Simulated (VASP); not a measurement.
CsI, 2 atoms in the cell. Symmetry: R3m, No. 160, trigonal system. The conventional cell has a = 6.225 Å, b = 6.225 Å, c = 7.624 Å, α = 90.00°, β = 90.00°, γ = 120.00°. Cs (site symmetry 3m) has 8 I at 3.79 to 3.83 Å and 6 Cs at 4.40 Å within 5.0 Å. Within 5.0 Å of I (site symmetry 3m) lie 8 Cs at 3.79 to 3.83 Å and 6 I at 4.40 Å.  This cell differs from its parent crystal: 0.01, 0.01] A.

| Property | Result |
| --- | --- |
| Program | VASP 6.6.1 |
| Task | single point |
| Functional | LDA |
| Potentials or basis | VASP PAW LDA potentials, release 64 (Cs_sv, I) |
| Cutoff | 500 eV |
| k mesh | 6 × 6 × 6 |
| Occupations | gaussian, width 0.01 eV |
| Spin | no spin polarisation |
| Dipole correction | no |
| Further INCAR settings | ALGO = Normal; EDIFF = 1e-06; NBANDS = 15 |

Potentials or basis: VASP PAW LDA potentials, release 64 (Cs_sv, I).

Command:

```console
$ cat potpaw_LDA.64/Cs_sv/POTCAR potpaw_LDA.64/I/POTCAR > POTCAR
$ mpirun -np 1 vasp_std > vasp.out
```

Hardware: 1 thread of Intel Xeon 8259CL, with other jobs on the host.

Problem. How long does it take, and how much memory?

Solution. Wall time 26 s on 1 thread of Intel Xeon 8259CL (shared host), peak memory 0.17 GiB. Counts: scf iterations 13, k points 32.
